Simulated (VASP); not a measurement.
# Ti2Cd (I4/mmm) in VASP: further runs, part 2 of 2

VASP 6.6.1. The steps go on from the part before.

## Step 3: Single point, LDA (zz strain of -1 %)

File INCAR:

```
SYSTEM = Ti2Cd
PREC = Accurate
ENCUT = 520
EDIFF = 1E-6
ISMEAR = -1
SIGMA = 0.08
LREAL = .FALSE.
LASPH = .TRUE.
NELM = 80
ALGO = Normal
ISIF = 2
LWAVE = .FALSE.
LCHARG = .TRUE.
LELF = .TRUE.
LVHAR = .TRUE.
NBANDS = 25
```

File KPOINTS:

```
Automatic mesh
0
G
  16 16 16
  0 0 0
```

File POSCAR:

```
Ti2Cd
1.0
   -1.4325000000      1.4325000000      6.6429000000
    1.4325000000     -1.4325000000      6.6429000000
    1.4325000000      1.4325000000     -6.6429000000
Ti Cd
2 1
Direct
    0.3240000000      0.3240000000      0.0000000000
    0.6760000000      0.6760000000      0.0000000000
    0.0000000000      0.0000000000      0.0000000000
```

Potentials or basis: VASP PAW LDA potentials, release 64 (Ti_sv, Cd).

On the command line:

```sh
$ cat potpaw_LDA.64/Ti_sv/POTCAR potpaw_LDA.64/Cd/POTCAR > POTCAR
$ mpirun -np 1 vasp_std > vasp.out
```

OUTCAR:

```text
SYSTEM = Ti2Cd
   PREC = Accurate
   ENCUT = 520
   EDIFF = 1E-6
   ISMEAR = -1
   LREAL = .FALSE.
   LASPH = .TRUE.
   NELM = 80
   ISIF = 2

 ion  position               nearest neighbor table
   1  0.324  0.324  0.000-   2 2.82   2 2.82   2 2.82   2 2.82   3 3.09   3 3.09   3 3.09   3 3.09

   2  0.676  0.676  0.000-   1 2.82   1 2.82   1 2.82   1 2.82   3 3.09   3 3.09   3 3.09   3 3.09

   3  0.000  0.000  0.000-   2 3.09   2 3.09   1 3.09   2 3.09   1 3.09   1 3.09   2 3.09   1 3.09

  LATTYP: Found a body centered tetragonal cell.
 ALAT       =     2.8650000000
 C/A-ratio  =     4.6372774869

  Lattice vectors:

 A1 = (  -1.4325000000,   1.4325000000,   6.6429000000)
 A2 = (   1.4325000000,  -1.4325000000,   6.6429000000)
 A3 = (   1.4325000000,   1.4325000000,  -6.6429000000)

Analysis of symmetry for initial positions (statically):
=====================================================================
 Subroutine PRICEL returns:
 Original cell was already a primitive cell.

 Routine SETGRP: Setting up the symmetry group for a
 body centered tetragonal supercell.

 Subroutine GETGRP returns: Found 16 space group operations
 (whereof 16 operations were pure point group operations)
 out of a pool of 16 trial point group operations.

The static configuration has the point symmetry D_4h.

Analysis of symmetry for dynamics (positions and initial velocities):
=====================================================================
 Subroutine PRICEL returns:
 Original cell was already a primitive cell.

 Routine SETGRP: Setting up the symmetry group for a
 body centered tetragonal supercell.

 Subroutine GETGRP returns: Found 16 space group operations
 (whereof 16 operations were pure point group operations)
 out of a pool of 16 trial point group operations.

[... 110 lines left out ...]
   POTIM  = 0.5000    time-step for ionic-motion
   TEBEG  =    0.0;   TEEND  =   0.0 temperature during run
   PSTRESS=    0.0 pullay stress
   NELECT =      36.0000    total number of electrons
   NUPDOWN=      -1.0000    fix difference up-down
   EMIN   =  10.00;   EMAX   =-10.00  energy-range for DOS
   EFERMI =   0.00;   METHOD = LEGACY
   ISMEAR =    -1;   SIGMA  =   0.08  broadening in eV -4-tet -1-fermi 0-gaus
   EFERMI_NEDOS =   21; number of points for ismear=-14 and -15
   IALGO  =     38    algorithm
   IMIX   =      4    mixing-type and parameters
     AMIX     =   0.40;   BMIX     =  1.00
     AMIX_MAG =   1.60;   BMIX_MAG =  1.00
  volume/ion in A,a.u.               =      18.18       122.65
  Fermi-wavevector in a.u.,A,eV,Ry     =   1.425520  2.693842 27.648501  2.032108
  Thomas-Fermi vector in A             =   2.545895
   LORBIT       =      0    0 simple, 1 ext, 2 COOP (PROOUT), +10 PAW based schemes
   GGA     = CA    functional components
   LHFCALC =     F    Hartree Fock is set to
   AEXX    =    0.0000 exact exchange contribution
   IVDW    =     0    specifies the selected vdW correction
   LEPSILON=     F    determine dielectric tensor
   LRPA    =     F    only Hartree local field effects (RPA)
 non-spin polarized calculation
  energy-cutoff  :      520.00
  volume of cell :       54.53
 maximum number of plane-waves:      1504
 NGX is ok and might be reduce to    54

 number of electron      36.0000000 magnetization

 Free energy of the ion-electron system (eV)
  ---------------------------------------------------
  ext. energy  EPLUGINS =         0.00000000
  ---------------------------------------------------
  free energy    TOTEN  =       -18.90011941 eV

  energy without entropy =      -18.85178835  energy(sigma->0) =      -18.87595388

 E-fermi :   6.1821     XC(G=0): -11.8025

 val. band max:        6.1799573067   @ k =  -0.2500   0.5000   0.1250
 cond. band min:       6.1827265302   @ k =  -0.1250  -0.4375   0.0625
 fundamental gap:      0.0027692235
 Fermi energy:         6.1821362772

 k-point     1 :       0.0000    0.0000    0.0000
  band No.  band energies     occupation
      1     -49.9855      2.00000
      2     -49.8682      2.00000
      3     -26.7426      2.00000
      4     -26.4226      2.00000
      5     -26.4226      2.00000
      6     -26.3466      2.00000
[... 661 lines left out ...]
     24       8.9624      0.00000
     25       9.2800      0.00000

 [... further k-points ...]
[... 5 lines left out ...]
  --------------------------------------------------------------------------------------
  -------------------------------------------------------------------------------------
  Total       -2.4395522     -2.4395522     -2.1455513      0.0000000     -0.0000000      0.0000000
  in kB      -71.6825975    -71.6825975    -63.0438197      0.0000000     -0.0000000      0.0000000
  external PRESSURE =     -68.8030049 kB  Pullay stress =       0.0000000 kB

 VOLUME and BASIS-vectors are now :
 -----------------------------------------------------------------------------
  energy-cutoff  :      520.00
  volume of cell :       54.53
      direct lattice vectors                 reciprocal lattice vectors
    -1.432500000  1.432500000  6.642900000     0.000000000  0.349040140  0.075268332
     1.432500000 -1.432500000  6.642900000     0.349040140  0.000000000  0.075268332
     1.432500000  1.432500000 -6.642900000     0.349040140  0.349040140  0.000000000

 POSITION                                       TOTAL-FORCE (eV/Angst)
 -----------------------------------------------------------------------------------
      0.00000      0.00000      4.30460        -0.000000     -0.000000     -0.197442
      0.00000      0.00000      8.98120        -0.000000     -0.000000      0.197442
      0.00000      0.00000      0.00000         0.000000      0.000000     -0.000000
 -----------------------------------------------------------------------------------
    total drift:                                0.000000     -0.000000      0.000000

  FREE ENERGIE OF THE ION-ELECTRON SYSTEM (eV)
  ---------------------------------------------------
  free  energy   TOTEN  =       -18.9001194087 eV

  energy  without entropy=      -18.8517883484  energy(sigma->0) =      -18.87595388
```

OSZICAR:

```text
N       E                     dE             d eps       ncg     rms          rms(c)
DAV:   1     0.415254465331E+03    0.41525E+03   -0.19188E+04 17618   0.172E+03
DAV:   2     0.186905251045E+02   -0.39656E+03   -0.38804E+03 18031   0.498E+02
DAV:   3    -0.192039571624E+02   -0.37894E+02   -0.37345E+02 31762   0.136E+02
DAV:   4    -0.214797880382E+02   -0.22758E+01   -0.22656E+01 20989   0.300E+01
DAV:   5    -0.216093196014E+02   -0.12953E+00   -0.12950E+00 27111   0.504E+00    0.120E+01
DAV:   6    -0.190180493494E+02    0.25913E+01   -0.87824E+00 21119   0.266E+01    0.416E+00
DAV:   7    -0.189017384016E+02    0.11631E+00   -0.11221E+00 23753   0.578E+00    0.276E+00
DAV:   8    -0.189000301692E+02    0.17082E-02   -0.90408E-02 26589   0.300E+00    0.928E-01
DAV:   9    -0.188996562206E+02    0.37395E-03   -0.27917E-02 21985   0.141E+00    0.186E-01
DAV:  10    -0.189000531518E+02   -0.39693E-03   -0.39176E-03 26075   0.549E-01    0.104E-01
DAV:  11    -0.189001031150E+02   -0.49963E-04   -0.54598E-04 25280   0.173E-01    0.478E-02
DAV:  12    -0.189001218029E+02   -0.18688E-04   -0.50733E-05 24059   0.475E-02    0.249E-02
DAV:  13    -0.189001194479E+02    0.23550E-05   -0.22655E-05 25745   0.326E-02    0.277E-03
DAV:  14    -0.189001194087E+02    0.39187E-07   -0.73481E-07 10977   0.676E-03
   1 F= -.18900119E+02 E0= -.18875954E+02  d E =-.483311E-01
```

stdout:

```text
POSCAR found type information on POSCAR TiCd
 POSCAR found :  2 types and       3 ions
 scaLAPACK will be used
 LDA part: xc-table for (Slater(with rela. corr.)+CA(PZ))
 , standard interpolation
 POSCAR, INCAR and KPOINTS ok, starting setup
 FFT: planning ... GRIDC
 FFT: planning ... GRID_SOFT
 FFT: planning ... GRID
 WAVECAR not read
 entering main loop
```

It took 22 min on 1 thread of Intel Xeon 6975P-C (Granite Rapids), shared host; peak memory 0.64 GiB.

Results:

```yaml
Free_energy: -18.9001 eV
Pressure: -6.9 GPa
Largest_force: 0.197 eV/Å
Band_gap_on_the_k_mesh: zero (bands 18 and 19 overlap by 0.56 eV)
```

Forces in eV/Å, atoms in the order of the input:
```
Ti   0.000  0.000 -0.197
Ti   0.000  0.000  0.197
Cd   0.000  0.000  0.000
```

Caveat: the cell differs from its parent crystal (zz strain of -1 %); the cell stands under tension.

## Step 4: Single point, LDA (zz strain of +2 %)

File INCAR:

```
SYSTEM = Ti2Cd
PREC = Accurate ; ENCUT = 520
EDIFF = 1E-6 ; ISMEAR = -1
SIGMA = 0.08 ; LREAL = .FALSE.
LASPH = .TRUE. ; NELM = 100
ALGO = Normal ; ISIF = 2
LWAVE = .FALSE. ; LCHARG = .FALSE.
NBANDS = 25
```

KPOINTS is that of step 3.

File POSCAR:

```
Ti2Cd
1.0
   -1.4325000000      1.4325000000      6.8442000000
    1.4325000000     -1.4325000000      6.8442000000
    1.4325000000      1.4325000000     -6.8442000000
Ti Cd
2 1
Direct
    0.3240000000      0.3240000000      0.0000000000
    0.6760000000      0.6760000000      0.0000000000
    0.0000000000      0.0000000000      0.0000000000
```

On the command line:

```sh
$ cat potpaw_LDA.64/Ti_sv/POTCAR potpaw_LDA.64/Cd/POTCAR > POTCAR
$ mpirun -np 1 vasp_std > vasp.out
```

Run time: 20 min. Hardware: 1 thread of Intel Xeon 6975P-C (Granite Rapids), shared host; peak memory 0.66 GiB.

Results (log left out):

```
Free energy            : -18.8147 eV
Pressure               : -9.4 GPa
Largest force          : 0.389 eV/Å
Band gap on the k mesh : zero (bands 18 and 19 overlap by 0.68 eV)
```

Forces on the atoms (eV/Å):
```
Ti   0.000  0.000 -0.389
Ti   0.000  0.000  0.389
Cd   0.000  0.000  0.000
```

Stress tensor (GPa, compression positive):
```
 -8.99   0.00   0.00
  0.00  -8.99   0.00
  0.00   0.00 -10.25
```

Levels at points of the mesh, in eV from the Fermi level:
| k point | band 16 | band 17 | band 18 | band 19 | band 20 | band 21 |
| --- | --- | --- | --- | --- | --- | --- |
| (0.00, 0.00, 0.00) | -3.23 | -1.34 | -0.71 | -0.03 | 1.43 | 1.43 |
| (0.50, 0.00, 0.00) | -1.58 | -1.30 | -0.44 | 0.27 | 0.31 | 1.22 |
| (0.50, 0.50, 0.00) | -1.31 | -0.91 | 0.06 | 1.62 | 1.87 | 2.08 |
| (0.50, 0.50, 0.50) | -1.98 | -1.33 | -0.05 | 0.03 | 1.35 | 1.35 |

Caveat: the cell differs from its parent crystal (zz strain of +2 %); the cell stands under tension.

## Step 5: Single point, LDA (19.46 Å³/atom)

This run uses another cell than the first one, of 19.46 Å³/atom.

File INCAR:

```
ALGO = Normal
EDIFF = 1E-6
ENCUT = 520
GGA = CA
ISIF = 2
ISMEAR = -1
LASPH = True
LCHARG = False
LREAL = False
LWAVE = False
NBANDS = 25
NELM = 80
PREC = Accurate
SIGMA = 0.08
```

File KPOINTS:

```
k-points
0
Gamma
  16 16 16
```

File POSCAR:

```
Ti2Cd
1.0
   -1.4605953681      1.4605953681      6.8416020384
    1.4605953681     -1.4605953681      6.8416020384
    1.4605953681      1.4605953681     -6.8416020384
Ti Cd
2 1
Direct
    0.3240000000      0.3240000000      0.0000000000
    0.6760000000      0.6760000000      0.0000000000
    0.0000000000      0.0000000000      0.0000000000
```

Potentials or basis: VASP PAW LDA potentials, release 64 (Ti_sv, Cd).

On the command line:

```sh
$ cat potpaw_LDA.64/Ti_sv/POTCAR potpaw_LDA.64/Cd/POTCAR > POTCAR
$ mpirun -np 1 vasp_std > vasp.out
```

OUTCAR:

```text
EDIFF = 1E-6
   ENCUT = 520
   GGA = CA
   ISIF = 2
   ISMEAR = -1
   LASPH = True
   LREAL = False
   NELM = 80
   PREC = Accurate

 ion  position               nearest neighbor table
   1  0.324  0.324  0.000-   2 2.89   2 2.89   2 2.89   2 2.89   3 3.17   3 3.17   3 3.17   3 3.17

   2  0.676  0.676  0.000-   1 2.89   1 2.89   1 2.89   1 2.89   3 3.17   3 3.17   3 3.17   3 3.17

   3  0.000  0.000  0.000-   2 3.17   2 3.17   2 3.17   1 3.17   1 3.17   1 3.17   2 3.17   1 3.17

  LATTYP: Found a body centered tetragonal cell.
 ALAT       =     2.9211907362
[... 860 lines left out ...]
     24       8.1332      0.00000
     25       8.3860      0.00000

 [... further k-points ...]
[... 5 lines left out ...]
  --------------------------------------------------------------------------------------
  -------------------------------------------------------------------------------------
  Total       -4.4134061     -4.4134061     -4.4043481      0.0000000      0.0000000      0.0000000
  in kB     -121.1174816   -121.1174816   -120.8689024      0.0000000      0.0000000      0.0000000
  external PRESSURE =    -121.0346218 kB  Pullay stress =       0.0000000 kB

 VOLUME and BASIS-vectors are now :
 -----------------------------------------------------------------------------
  energy-cutoff  :      520.00
  volume of cell :       58.38
      direct lattice vectors                 reciprocal lattice vectors
    -1.460595368  1.460595368  6.841602038     0.000000000  0.342326157  0.073082298
     1.460595368 -1.460595368  6.841602038     0.342326157  0.000000000  0.073082298
     1.460595368  1.460595368 -6.841602038     0.342326157  0.342326157  0.000000000

 POSITION                                       TOTAL-FORCE (eV/Angst)
 -----------------------------------------------------------------------------------
      0.00000      0.00000      4.43336         0.000000      0.000000     -0.443002
      0.00000      0.00000      9.24985        -0.000000     -0.000000      0.443002
      0.00000      0.00000      0.00000         0.000000      0.000000      0.000000
 -----------------------------------------------------------------------------------
    total drift:                                0.000000     -0.000000      0.000000

  FREE ENERGIE OF THE ION-ELECTRON SYSTEM (eV)
  ---------------------------------------------------
  free  energy   TOTEN  =       -18.6693225888 eV

  energy  without entropy=      -18.6164780735  energy(sigma->0) =      -18.64290033
```

OSZICAR:

```text
N       E                     dE             d eps       ncg     rms          rms(c)
DAV:   1     0.412465212265E+03    0.41247E+03   -0.19169E+04 17578   0.169E+03
DAV:   2     0.188005319757E+02   -0.39366E+03   -0.38541E+03 17938   0.494E+02
DAV:   3    -0.188826335147E+02   -0.37683E+02   -0.37149E+02 31279   0.135E+02
DAV:   4    -0.213378335245E+02   -0.24552E+01   -0.24439E+01 21652   0.303E+01
DAV:   5    -0.214829821119E+02   -0.14515E+00   -0.14511E+00 26914   0.517E+00    0.113E+01
DAV:   6    -0.188032178204E+02    0.26798E+01   -0.98313E+00 21449   0.268E+01    0.354E+00
DAV:   7    -0.186775783383E+02    0.12564E+00   -0.11595E+00 22963   0.552E+00    0.270E+00
DAV:   8    -0.186705304408E+02    0.70479E-02   -0.10856E-01 26641   0.268E+00    0.130E+00
DAV:   9    -0.186688955537E+02    0.16349E-02   -0.36932E-02 22171   0.189E+00    0.183E-01
DAV:  10    -0.186692437423E+02   -0.34819E-03   -0.51111E-03 23529   0.581E-01    0.950E-02
DAV:  11    -0.186693043068E+02   -0.60565E-04   -0.64768E-04 26050   0.197E-01    0.425E-02
DAV:  12    -0.186693235261E+02   -0.19219E-04   -0.44064E-05 24595   0.423E-02    0.288E-02
DAV:  13    -0.186693226340E+02    0.89204E-06   -0.29303E-05 25387   0.332E-02    0.341E-03
DAV:  14    -0.186693225888E+02    0.45176E-07   -0.96059E-07 13992   0.621E-03
   1 F= -.18669323E+02 E0= -.18642900E+02  d E =-.528445E-01
```

Run time: 21 min. Hardware: 1 thread of Intel Xeon 6975P-C (Granite Rapids), shared host; peak memory 0.67 GiB.

What came out:

```yaml
Free_energy: -18.6693 eV
Pressure: -12.1 GPa
Largest_force: 0.443 eV/Å
Band_gap_on_the_k_mesh: zero (bands 18 and 19 overlap by 0.55 eV)
```

Forces on the atoms (eV/Å):
```
Ti   0.000  0.000 -0.443
Ti   0.000  0.000  0.443
Cd   0.000  0.000  0.000
```

Caveat: the cell stands under tension.

## Step 6: Single point, LDA (equal xx and yy strain of -2 %)

File INCAR:

```
SYSTEM = Ti2Cd
  PREC = Accurate
  ENCUT = 520
  EDIFF = 1E-6
  ISMEAR = -1
  SIGMA = 0.08
  LREAL = .False.
  LASPH = .True.
  NELM = 60
  ALGO = Normal
  ISIF = 2
  LWAVE = .False.
  LCHARG = .True.
  LELF = .True.
  LVHAR = .True.
  NBANDS = 25
```

File KPOINTS:

```
Automatic mesh
0
Gamma
  16 16 16
  0 0 0
```

File POSCAR:

```
Ti2Cd
1.0
   -1.4038500000      1.4038500000      6.7100000000
    1.4038500000     -1.4038500000      6.7100000000
    1.4038500000      1.4038500000     -6.7100000000
Ti Cd
2 1
Direct
    0.3240000000      0.3240000000      0.0000000000
    0.6760000000      0.6760000000      0.0000000000
    0.0000000000      0.0000000000      0.0000000000
```

Potentials or basis: VASP PAW LDA potentials, release 64 (Ti_sv, Cd).

On the command line:

```sh
$ cat potpaw_LDA.64/Ti_sv/POTCAR potpaw_LDA.64/Cd/POTCAR > POTCAR
$ mpirun -np 1 vasp_std > vasp.out
```

Wall time 18 min (1 thread of Intel Xeon 6975P-C (Granite Rapids), shared host); peak memory 0.64 GiB.

The run converged. Its results:

| Property | Result |
| --- | --- |
| Free energy | -18.9546 eV |
| Pressure | -4.0 GPa |
| Largest force | 0.192 eV/Å |
| Band gap on the k mesh | zero (bands 18 and 19 overlap by 0.73 eV) |

Forces on the atoms (eV/Å):
```
Ti   0.000  0.000 -0.192
Ti   0.000  0.000  0.192
Cd   0.000  0.000  0.000
```

Stress tensor (GPa, compression positive):
```
-3.60  0.00  0.00
 0.00 -3.60  0.00
 0.00  0.00 -4.92
```

Levels at points of the mesh, in eV from the Fermi level:
| k point | band 14 | band 15 | band 16 | band 17 | band 18 | band 19 | band 20 | band 21 | band 22 | band 23 |
| --- | --- | --- | --- | --- | --- | --- | --- | --- | --- | --- |
| (0.00, 0.00, 0.00) | -7.74 | -3.66 | -3.21 | -1.46 | -0.80 | -0.04 | 1.54 | 1.54 | 1.91 | 2.88 |
| (0.50, 0.00, 0.00) | -2.92 | -2.62 | -1.55 | -1.42 | -0.43 | 0.29 | 0.35 | 1.30 | 1.33 | 2.86 |
| (0.50, 0.50, 0.00) | -2.23 | -2.11 | -1.43 | -0.98 | 0.04 | 1.76 | 1.99 | 2.26 | 2.39 | 4.12 |
| (0.50, 0.50, 0.50) | -7.38 | -5.33 | -2.09 | -1.44 | -0.07 | 0.06 | 1.45 | 1.45 | 1.99 | 2.88 |

Caveat: the cell differs from its parent crystal (equal xx and yy strain of -2 %); the cell stands under tension.

## Step 7: The runs side by side

```tsv
cell	gap on the mesh (eV)	pressure (GPa)	largest force (eV/Å)
a = 6.986 Å, angles 156.4, 156.4, 33.6°, 3 atoms	none	-6.9	0.23
a = 6.945 Å, angles 156.2, 156.2, 33.9°, 3 atoms	none	-6.9	0.20
a = 7.138 Å, angles 156.8, 156.8, 33.0°, 3 atoms	none	-9.4	0.39
a = 7.147 Å, angles 156.4, 156.4, 33.6°, 3 atoms	none	-12.1	0.44
a = 6.998 Å, angles 156.9, 156.9, 33.0°, 3 atoms	none	-4.0	0.19
```

Alike in all rows: task single point; level LDA; potentials or basis VASP PAW LDA potentials, release 64 (Ti_sv, Cd); no spin polarisation; k mesh 16 × 16 × 16; cutoff (eV) 520; smearing fermi-dirac 0.08 eV.

Caveats: the cell stands under tension.

Absolute energies hang on the potentials; compare differences alone.
